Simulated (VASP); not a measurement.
# Cr (Pm-3m) in VASP: single point with PBE

Aim: the single point of Cr with PBE.

Everything below comes from runs of VASP 6.6.1. Logs are shortened: lines on timing, memory, paths and dates and some standing lists are left out, and cuts for length are marked.

## (1) The cell of the first run

Symmetry: Pm-3m, No. 221, cubic system. Conventional cell: a = 2.387 Å, b = 2.387 Å, c = 2.387 Å, α = 90.00°, β = 90.00°, γ = 90.00°. Within 3.2 Å of Cr (site symmetry m-3m) lie 6 Cr at 2.39 Å.

This isn't the form of Cr at room conditions, which is bcc.

## (2) Single point, PBE, collinear spin, ferromagnetic start (13.59 Å³/atom)

Input file INCAR:

```
ALGO = Normal ; EDIFF = 1E-6
ENCUT = 520 ; GGA = PE
ISIF = 2 ; ISMEAR = -1
ISPIN = 2 ; LASPH = T
LCHARG = F ; LMAXMIX = 4
LORBIT = 11 ; LREAL = F
LWAVE = F ; MAGMOM = 3
NBANDS = 16 ; NELM = 150
PREC = Accurate ; SIGMA = 0.05
```

Input file KPOINTS:

```
k-points
0
Gamma
  16 16 16
```

Input file POSCAR:

```
Cr
1.0
    2.3865812895      0.0000000000      0.0000000000
    0.0000000000      2.3865812895      0.0000000000
    0.0000000000      0.0000000000      2.3865812895
Cr
1
Direct
    0.0000000000      0.0000000000      0.0000000000
```

Potentials or basis: VASP PAW PBE potentials, release 64 (Cr_pv).

Started as:

```console
$ cat potpaw_PBE.64/Cr_pv/POTCAR > POTCAR
$ mpirun -np 1 vasp_std > vasp.out
```

OUTCAR:

```text
EDIFF = 1E-6
   ENCUT = 520
   GGA = PE
   ISIF = 2
   ISMEAR = -1
   ISPIN = 2
   LASPH = T
   LORBIT = 11
   LREAL = F
   NELM = 150
   PREC = Accurate

 ion  position               nearest neighbor table
   1  0.000  0.000  0.000-

  LATTYP: Found a simple cubic cell.
 ALAT       =     2.3865812895

  Lattice vectors:

 A1 = (   2.3865812895,   0.0000000000,   0.0000000000)
 A2 = (   0.0000000000,   2.3865812895,   0.0000000000)
 A3 = (   0.0000000000,   0.0000000000,   2.3865812895)

Analysis of symmetry for initial positions (statically):
=====================================================================
 Subroutine PRICEL returns:
 Original cell was already a primitive cell.

 Routine SETGRP: Setting up the symmetry group for a
 simple cubic supercell.

 Subroutine GETGRP returns: Found 48 space group operations
 (whereof 48 operations were pure point group operations)
 out of a pool of 48 trial point group operations.

The static configuration has the point symmetry O_h .

Analysis of symmetry for dynamics (positions and initial velocities):
=====================================================================
 Subroutine PRICEL returns:
 Original cell was already a primitive cell.

 Routine SETGRP: Setting up the symmetry group for a
 simple cubic supercell.

 Subroutine GETGRP returns: Found 48 space group operations
 (whereof 48 operations were pure point group operations)
 out of a pool of 48 trial point group operations.

The dynamic configuration has the point symmetry O_h .

Analysis of structural, dynamic, and magnetic symmetry:
=====================================================================
 Subroutine PRICEL returns:
 Original cell was already a primitive cell.

 Routine SETGRP: Setting up the symmetry group for a
 simple cubic supercell.

 Subroutine GETGRP returns: Found 48 space group operations
 (whereof 48 operations were pure point group operations)
 out of a pool of 48 trial point group operations.

The overall configuration has the point symmetry O_h .

 Subroutine INISYM returns: Found 48 space group operations
 (whereof 48 operations are pure point group operations),
 and found     1 'primitive' translations

----------------------------------------------------------------------------------------

                                     Primitive cell

  volume of cell :      13.5934

  direct lattice vectors                    reciprocal lattice vectors
     2.386581290  0.000000000  0.000000000     0.419009402  0.000000000  0.000000000
     0.000000000  2.386581290  0.000000000     0.000000000  0.419009402  0.000000000
     0.000000000  0.000000000  2.386581290     0.000000000  0.000000000  0.419009402

  length of vectors
     2.386581290  2.386581290  2.386581290     0.419009402  0.419009402  0.419009402

  position of ions in fractional coordinates (direct lattice)
     0.000000000  0.000000000  0.000000000

  ion indices of the primitive-cell ions
   primitive index   ion index
                 1           1

----------------------------------------------------------------------------------------

 KPOINTS: k-points

Automatic generation of k-mesh.
 Grid dimensions read from file:
 generate k-points for:   16   16   16

 Generating k-lattice:

  Cartesian coordinates                     Fractional coordinates (reciprocal lattice)
     0.026188088  0.000000000  0.000000000     0.062500000  0.000000000  0.000000000
     0.000000000  0.026188088  0.000000000     0.000000000  0.062500000  0.000000000
     0.000000000  0.000000000  0.026188088     0.000000000  0.000000000  0.062500000

  Length of vectors
     0.026188088  0.026188088  0.026188088

  Shift w.r.t. Gamma in fractional coordinates (k-lattice)
     0.000000000  0.000000000  0.000000000

 Subroutine IBZKPT returns following result:
 ===========================================

 Found    165 irreducible k-points:

 Following reciprocal coordinates:
            Coordinates               Weight
  0.000000  0.000000  0.000000      1.000000
  0.062500  0.000000  0.000000      6.000000
  0.125000  0.000000  0.000000      6.000000
  0.187500  0.000000  0.000000      6.000000
  0.250000  0.000000  0.000000      6.000000
  0.312500  0.000000  0.000000      6.000000
[... 16 lines left out ...]
  0.437500  0.125000  0.000000     24.000000
  0.500000  0.125000  0.000000     12.000000
 [... further k-points ...]
   k-points           NKPTS =    165   k-points in BZ     NKDIM =    165   number of bands    NBANDS=     16
   number of dos      NEDOS =    301   number of ions     NIONS =      1
   total plane-waves  NPLWV =   5832
   dimension x,y,z NGX =    18 NGY =   18 NGZ =   18
   dimension x,y,z NGXF=    36 NGYF=   36 NGZF=   36
   ions per type =               1
   NGX,Y,Z   is equivalent  to a cutoff of  12.54, 12.54, 12.54 a.u.
   NGXF,Y,Z  is equivalent  to a cutoff of  25.08, 25.08, 25.08 a.u.
 SYSTEM =  unknown system
   PREC   = accura    normal or accurate (medium, high low for compatibility)
   ISTART =      0    job   : 0-new  1-cont  2-samecut
   ICHARG =      2    charge: 1-file 2-atom 10-const
   ISPIN  =      2    spin polarized calculation?
   LNONCOLLINEAR =      F non collinear calculations
   LSORBIT =      F    spin-orbit coupling
   LASPH  =      T    aspherical Exc in radial PAW
   ENCUT  =  520.0 eV  38.22 Ry    6.18 a.u.   4.44  4.44  4.44*2*pi/ulx,y,z
   NELM   =    150;   NELMIN=  2; NELMDL= -5     # of ELM steps
   EDIFF  = 0.1E-05   stopping-criterion for ELM
   LREAL  =      F    real-space projection
   EDIFFG = 0.1E-04   stopping-criterion for IOM
   NSW    =      0    number of steps for IOM
   IBRION =     -1    ionic relax: 0-MD 1-quasi-New 2-CG
   NFREE  =      0    steps in history (QN), initial steepest desc. (CG)
   ISIF   =      2    stress and relaxation
   ISYM   =      2    0-nonsym 1-usesym 2-fastsym
   POTIM  = 0.5000    time-step for ionic-motion
   TEBEG  =    0.0;   TEEND  =   0.0 temperature during run
   PSTRESS=    0.0 pullay stress
   NELECT =      12.0000    total number of electrons
   NUPDOWN=      -1.0000    fix difference up-down
   EMIN   =  10.00;   EMAX   =-10.00  energy-range for DOS
   EFERMI =   0.00;   METHOD = LEGACY
   ISMEAR =    -1;   SIGMA  =   0.05  broadening in eV -4-tet -1-fermi 0-gaus
   EFERMI_NEDOS =   21; number of points for ismear=-14 and -15
   IALGO  =     38    algorithm
   IMIX   =      4    mixing-type and parameters
     AMIX     =   0.40;   BMIX     =  1.00
     AMIX_MAG =   1.60;   BMIX_MAG =  1.00
  volume/ion in A,a.u.               =      13.59        91.73
  Fermi-wavevector in a.u.,A,eV,Ry     =   1.570456  2.967731 33.556471  2.466331
  Thomas-Fermi vector in A             =   2.672186
   LORBIT       =     11    0 simple, 1 ext, 2 COOP (PROOUT), +10 PAW based schemes
   GGA     = PE    functional components
   LHFCALC =     F    Hartree Fock is set to
   AEXX    =    0.0000 exact exchange contribution
   IVDW    =     0    specifies the selected vdW correction
   LEPSILON=     F    determine dielectric tensor
   LRPA    =     F    only Hartree local field effects (RPA)
 spin polarized calculation
  energy-cutoff  :      520.00
  volume of cell :       13.59
 maximum number of plane-waves:       384
 NGX is ok and might be reduce to    18
   NGX =  9   NGY =  9   NGZ =  9

 number of electron      12.0000022 magnetization      -0.0031495

 number of electron      12.0000022 magnetization       0.0007135

 Free energy of the ion-electron system (eV)
  ---------------------------------------------------
  ext. energy  EPLUGINS =         0.00000000
  ---------------------------------------------------
  free energy    TOTEN  =        -8.48138016 eV

  energy without entropy =       -8.46968486  energy(sigma->0) =       -8.47553251

 E-fermi :   8.8872     XC(G=0): -12.6269

 val. band max:        8.8781353118   @ k =   0.4375   0.2500   0.2500
 cond. band min:       8.9174517990   @ k =   0.5000   0.4375   0.1250
 fundamental gap:      0.0393164872
 Fermi energy:         8.8871674891

 spin component 1

 k-point     1 :       0.0000    0.0000    0.0000
  band No.  band energies     occupation
      1     -33.7082      1.00000
      2     -33.7082      1.00000
      3     -33.7082      1.00000
      4       1.7700      1.00000
      5       5.9585      1.00000
      6       5.9585      1.00000
[... 8 lines left out ...]
     15      32.3774      0.00000
     16      36.1292      0.00000

 k-point     2 :       0.0625    0.0000    0.0000
  band No.  band energies     occupation
      1     -33.7422      1.00000
      2     -33.7053      1.00000
      3     -33.7053      1.00000
      4       1.8889      1.00000
      5       5.9835      1.00000
      6       6.0402      1.00000
[... 8 lines left out ...]
     15      33.1151      0.00000
     16      36.7274      0.00000
[... 387 lines left out ...]
      5       6.9129      1.00000
      6       7.4225      1.00000
[... 8 lines left out ...]
     15      35.0762      0.00000
     16      38.4848      0.00000

 k-point    24 :       0.5000    0.1250    0.0000
  band No.  band energies     occupation
      1     -34.5499      1.00000
      2     -33.7548      1.00000
      3     -33.6217      1.00000
      4       6.2854      1.00000
      5       7.0339      1.00000
      6       7.1679      1.00000
[... 8 lines left out ...]
     15      36.3383      0.00000
     16      37.1409      0.00000

 [... further k-points ...]

 spin component 2

 k-point     1 :       0.0000    0.0000    0.0000
  band No.  band energies     occupation
      1     -33.7074      1.00000
      2     -33.7074      1.00000
      3     -33.7074      1.00000
      4       1.7702      1.00000
      5       5.9590      1.00000
      6       5.9590      1.00000
[... 8 lines left out ...]
     15      32.3779      0.00000
     16      36.1286      0.00000

 k-point     2 :       0.0625    0.0000    0.0000
  band No.  band energies     occupation
      1     -33.7414      1.00000
      2     -33.7045      1.00000
      3     -33.7045      1.00000
      4       1.8892      1.00000
      5       5.9839      1.00000
      6       6.0407      1.00000
[... 8 lines left out ...]
     15      33.1155      0.00000
     16      36.7269      0.00000
[... 387 lines left out ...]
      5       6.9133      1.00000
      6       7.4229      1.00000
[... 8 lines left out ...]
     15      35.0765      0.00000
     16      38.4852      0.00000

 k-point    24 :       0.5000    0.1250    0.0000
  band No.  band energies     occupation
      1     -34.5491      1.00000
      2     -33.7540      1.00000
      3     -33.6209      1.00000
      4       6.2858      1.00000
      5       7.0344      1.00000
      6       7.1682      1.00000
[... 8 lines left out ...]
     15      36.3387      0.00000
     16      37.1412      0.00000

 [... further k-points ...]

------------------------ aborting loop because EDIFF is reached ----------------------------------------

  FORCE on cell =-STRESS in cart. coord.  units (eV):
  Direction    XX          YY          ZZ          XY          YZ          ZX
  --------------------------------------------------------------------------------------
  -------------------------------------------------------------------------------------
  Total       -0.8580203     -0.8580203     -0.8580203      0.0000000     -0.0000000     -0.0000000
  in kB     -101.1298646   -101.1298646   -101.1298646      0.0000000     -0.0000000     -0.0000000
  external PRESSURE =    -101.1298646 kB  Pullay stress =       0.0000000 kB

 VOLUME and BASIS-vectors are now :
 -----------------------------------------------------------------------------
  energy-cutoff  :      520.00
  volume of cell :       13.59
      direct lattice vectors                 reciprocal lattice vectors
     2.386581290  0.000000000  0.000000000     0.419009402  0.000000000  0.000000000
     0.000000000  2.386581290  0.000000000     0.000000000  0.419009402  0.000000000
     0.000000000  0.000000000  2.386581290     0.000000000  0.000000000  0.419009402

 POSITION                                       TOTAL-FORCE (eV/Angst)
 -----------------------------------------------------------------------------------
      0.00000      0.00000      0.00000         0.000000      0.000000      0.000000
 -----------------------------------------------------------------------------------
    total drift:                               -0.000000      0.000000      0.000000

  FREE ENERGIE OF THE ION-ELECTRON SYSTEM (eV)
  ---------------------------------------------------
  free  energy   TOTEN  =        -8.4813801588 eV

  energy  without entropy=       -8.4696848591  energy(sigma->0) =       -8.47553251

 total charge

# of ion       s       p       d       tot
------------------------------------------
    1        0.427   6.272   4.274  10.973

 magnetization (x)

# of ion       s       p       d       tot
------------------------------------------
    1        0.000   0.000   0.000   0.000
```

It took 84 s on 1 thread of Intel Xeon 8259CL, shared host; peak memory 0.17 GiB.

What came out:

| Item | Value |
| --- | --- |
| Free energy | -8.4814 eV |
| Pressure | -10.1 GPa |
| Band gap on the k mesh | zero (filled and empty bands overlap) |
| Net moment | 0.00 μB per cell |
| Valence electrons inside the program's atomic spheres | Cr 10.97 |

Levels at points of the mesh, in eV from the Fermi level:
Spin up:
```
           k point  band 3  band 4  band 5  band 6  band 7  band 8  band 9  band 10
(0.00, 0.00, 0.00)  -42.60   -7.12   -2.93   -2.93    2.27    2.27    2.27     7.48
(0.50, 0.00, 0.00)  -42.52   -2.99   -2.23   -0.67    0.49    0.49    2.43     6.72
(0.50, 0.50, 0.00)  -42.45   -4.15   -1.59    0.87    0.87    3.43    5.84     5.84
(0.50, 0.50, 0.50)  -43.22   -2.66   -2.66   -2.66    3.53    3.53    7.48    11.09
```
Spin down:
| k point | band 3 | band 4 | band 5 | band 6 | band 7 | band 8 | band 9 | band 10 |
| --- | --- | --- | --- | --- | --- | --- | --- | --- |
| (0.00, 0.00, 0.00) | -42.59 | -7.12 | -2.93 | -2.93 | 2.27 | 2.27 | 2.27 | 7.48 |
| (0.50, 0.00, 0.00) | -42.52 | -2.99 | -2.23 | -0.67 | 0.49 | 0.49 | 2.44 | 6.72 |
| (0.50, 0.50, 0.00) | -42.45 | -4.15 | -1.59 | 0.87 | 0.87 | 3.43 | 5.84 | 5.84 |
| (0.50, 0.50, 0.50) | -43.22 | -2.66 | -2.66 | -2.66 | 3.53 | 3.53 | 7.48 | 11.09 |

Caveat: the cell stands under tension; the moments typed at the start vanished in this run.

The gap in the log of VASP goes by the Fermi energy; the results here count the filled bands.